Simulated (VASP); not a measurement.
## SiSn2: single point with PBE

The system is SiSn2.

```
Si Sn
1.0
     4.37924    0.00000    0.00000
    -2.18962    3.79253    0.00000
     0.00000    0.00000   10.76854
Si Sn
2 4
Cartesian
  0.0000 0.0000 1.1744
  0.0000 0.0000 9.5942
  2.1896 1.2642 1.9928
  2.1896 1.2642 4.8274
  0.0000 2.5284 8.7757
  0.0000 2.5284 5.9412
```

```
Program                : VASP 6.6.1
Task                   : single point
Functional             : PBE
Potentials or basis    : VASP PAW PBE potentials, release 64 (Si, Sn_d)
Cutoff                 : 500 eV
k mesh                 : 12 × 12 × 4
Occupations            : gaussian, width 0.1 eV
Spin                   : no spin polarisation
Dipole correction      : no
Further INCAR settings : ALGO = Normal; EDIFF = 1e-06; NBANDS = 41
```

```
Pressure               : 1.5 GPa
Largest force          : 0.008 eV/Å
Band gap on the k mesh : zero (bands 32 and 33 overlap by 0.12 eV)
```

Forces on the atoms (eV/Å):
```
Si   0.000  0.000  0.008
Si   0.000  0.000 -0.008
Sn   0.000  0.000 -0.004
Sn   0.000  0.000  0.005
Sn   0.000  0.000  0.004
Sn   0.000  0.000 -0.005
```

Levels at points of the mesh, in eV from the Fermi level:
| k point | band 30 | band 31 | band 32 | band 33 | band 34 | band 35 |
| --- | --- | --- | --- | --- | --- | --- |
| (0.00, 0.00, 0.00) | -0.59 | -0.27 | -0.14 | 0.11 | 0.11 | 0.90 |
| (0.50, 0.00, 0.00) | -2.62 | -1.90 | -1.52 | 0.39 | 0.53 | 1.26 |
| (0.00, 0.00, 0.50) | -0.77 | -0.31 | -0.11 | -0.11 | 0.48 | 1.37 |
| (0.50, 0.00, 0.50) | -2.18 | -1.42 | -1.22 | 0.00 | 0.40 | 1.30 |

It took 11 min on 1 thread of Oxide Virtual Turin-like Processor, with other jobs on the host, peak memory 0.46 GiB.

Caveat: semilocal functionals underestimate gaps, and a narrow one can read as zero; spin-orbit coupling is left out, which moves the levels of the heavy elements.
